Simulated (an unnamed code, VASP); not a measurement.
Ge: VASP beside the unnamed code

```
CELL_PARAMETERS angstrom
3.85533 0.00000 0.00000
-1.92766 3.33881 0.00000
0.00000 0.00000 6.30091
ATOMIC_POSITIONS crystal
Ge 0.00000 0.00000 0.87741
Ge 0.00000 0.00000 0.37741
Ge 0.33333 0.66667 0.12759
Ge 0.66667 0.33333 0.62759
```

Alike in both runs: functional PBE; k mesh 6 × 6 × 2; occupations gaussian, width 0.1 eV; no spin polarisation.

The unnamed code relaxed the structure, and its values are those at the end. VASP's run is a single point on that final structure, the one shown.

```csv
,VASP,unnamed code
version,VASP 6.6.1,unnamed code
potentials or method,"VASP PAW PBE potentials, release 64 (Ge_d)","scalar-relativistic, plane waves, PAW"
plane-wave cutoff (eV),520,420
valence electrons in the cell,56,56
```

VASP gave:

```
gap on the k mesh at the Fermi level (eV) : none
pressure (GPa)                            : 0.0
```

**Question.** Estimate the unnamed code's values.

**Answer.** gap on the k mesh at the Fermi level (eV): none; pressure (GPa): 0.2.

A gap of «none» marks a metal or a gap that the smearing closes. The functional is the same, so the differences come from potentials, cutoffs and numerics.

The k mesh is coarse, so the values compare programs but aren't converged.
